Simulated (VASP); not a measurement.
# SnO2: relaxation of cell and atoms with PBE

The system is SnO2.

```
CELL_PARAMETERS angstrom
3.23058 0.00000 0.00000
-1.61529 2.79776 0.00000
0.00000 0.00000 10.79056
ATOMIC_POSITIONS crystal
Sn 0.00000 0.00000 0.00000
Sn 0.00000 0.00000 0.50000
O 0.33333 0.66667 0.90586
O 0.33333 0.66667 0.59414
O 0.66667 0.33333 0.09414
O 0.66667 0.33333 0.40586
```

- Program: VASP 6.6.1
- Task: relaxation of cell and atoms
- Functional: PBE
- Potentials or basis: VASP PAW PBE potentials, release 64 (Sn_d, O_h)
- Cutoff: 1340 eV
- k mesh: 7 × 7 × 3
- Occupations: fermi-dirac, width 0.05 eV
- Spin: no spin polarisation
- Dipole correction: no
- Further INCAR settings: ALGO = Normal; EDIFF = 1e-07; IBRION = 2; EDIFFG = -0.01; NSW = 60; ISIF = 3

```yaml
Relaxed_volume: 17.09 Å³/atom
Relaxed_cell: a = 3.228 Å, b = 3.228 Å, c = 11.365 Å, α = 90.00°, β = 90.00°, γ = 120.00°
Space_group_after_relaxing_to_0.1_Å: P6_3/mmc (No. 194)
Energy_gained_by_relaxing: 1.7 meV/atom
Ionic_steps: 13
Pressure_after_relaxing: 0.1 GPa
Largest_force_after_relaxing: 0.004 eV/Å
Band_gap_on_the_k_mesh: 2.28 eV (least direct gap 2.70 eV)
```

Forces on the atoms (eV/Å):
```
Sn   0.000  0.000  0.000
Sn   0.000  0.000  0.000
O    0.000  0.000 -0.004
O    0.000  0.000  0.004
O    0.000  0.000  0.004
O    0.000  0.000 -0.004
```

The path:
| step | energy change (eV) | largest force (eV/Å) | pressure (GPa) | volume (Å³) |
| --- | --- | --- | --- | --- |
| 1 | 0.0000 | 0.0439 | -0.13 | 97.53 |
| 2 | -0.0007 | 0.0032 | 0.45 | 97.35 |
| 3 | -0.0007 | 0.0073 | 0.39 | 97.37 |
| 4 | -0.0013 | 0.0161 | 0.35 | 97.54 |
| 5 | -0.0029 | 0.0422 | 0.26 | 98.08 |
| 6 | -0.0041 | 0.0953 | 0.10 | 99.15 |
| 7 | -0.0051 | 0.0867 | 0.07 | 99.44 |
| 8 | -0.0074 | 0.0605 | -0.03 | 100.33 |
| 9 | -0.0093 | 0.0047 | -0.20 | 102.11 |
| 10 | -0.0095 | 0.0450 | 0.28 | 102.28 |
| 11 | -0.0096 | 0.0285 | 0.11 | 102.22 |
| 12 | -0.0099 | 0.0089 | 0.07 | 102.48 |
| 13 | -0.0100 | 0.0042 | 0.08 | 102.54 |

Final structure:
```yaml
crystal:
  lattice:
    - [3.22773, 0.00000, 0.00000]
    - [-1.61387, 2.79530, 0.00000]
    - [0.00000, 0.00000, 11.36489]
  atoms:
    - { symbol: Sn, position: [0.00000, 0.00000, 0.00000] }
    - { symbol: Sn, position: [0.00000, 0.00000, 0.50000] }
    - { symbol: O, position: [0.33333, 0.66667, 0.91071] }
    - { symbol: O, position: [0.33333, 0.66667, 0.58929] }
    - { symbol: O, position: [0.66667, 0.33333, 0.08929] }
    - { symbol: O, position: [0.66667, 0.33333, 0.41071] }
```

Levels at points of the mesh, in eV from the valence-band top:
```tsv
k point	band 23	band 24	band 25	band 26	band 27	band 28	band 29	band 30
(0.00, 0.00, 0.00)	-0.79	-0.78	-0.78	-0.41	2.28	2.83	5.55	5.83
```

It took 47 min on 1 thread of AMD EPYC 7R43 64-Core Processor (Zen 3), with other jobs on the host, peak memory 0.62 GiB.

Caveat: spin-orbit coupling is left out, which moves the levels of the heavy elements. A k mesh can miss the band edges.
